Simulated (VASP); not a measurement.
Wanted: the native input for a VASP 6.6.1 run.

- Task: single point
- Functional: PBEsol
- Potentials or basis: VASP PAW PBE potentials, release 64 (V_sv, N)
- Cutoff: 520 eV
- k mesh: 12 × 12 × 1
- Occupations: gaussian, width 0.1 eV
- Spin: no spin polarisation
- Dipole correction: yes
- Further INCAR settings: ALGO = Fast; EDIFF = 1e-06; NBANDS = 36

The structure of V4N lies in POSCAR:

```
V4N
1.0
    2.5624431093      0.0000000000      0.0000000000
   -0.8541477031      2.4158945320      0.0000000000
    0.0000000000      0.0000000000     25.2766781127
V N
4 1
Direct
    0.5000000000      0.5000000000      0.3362783655
    0.0000000000      0.0000000000      0.4190513481
    0.5000000000      0.5000000000      0.5006064371
    0.0000000000      0.0000000000      0.5827374768
    0.0000000000      0.0000000000      0.6482606108
```

These files were run (other wordings do the same):

INCAR

```
PREC = Accurate
ENCUT = 520
EDIFF = 1E-6
ISMEAR = 0
SIGMA = 0.1
LREAL = False
LASPH = True
NELM = 100
ALGO = Fast
ISIF = 2
LWAVE = False
LCHARG = True
LDIPOL = True
IDIPOL = 3
DIPOL = 0.5 0.5 0.497
GGA = PS
LELF = True
LVHAR = True
LVACPOTAV = True
NBANDS = 36
```

KPOINTS

```
Automatic mesh
0
Gamma
  12 12 1
```

Potentials or basis: VASP PAW PBE potentials, release 64 (V_sv, N).

Command:

```sh
$ cat potpaw_PBE.64/V_sv/POTCAR potpaw_PBE.64/N/POTCAR > POTCAR
$ mpirun -np 1 vasp_std > vasp.out
```

It gave:

* Largest force: 0.330 eV/Å
* Band gap on the k mesh: zero (an odd number of electrons rules out a gap without spin polarisation)

Caveat: the PAW data sets were made with another functional, which shifts forces and pressure a little; the run has no spin polarisation.

Run time: 4.5 min on 1 thread of Intel(R) Xeon(R) 6975P-C (Granite Rapids), with other jobs on the host, peak memory 0.39 GiB.
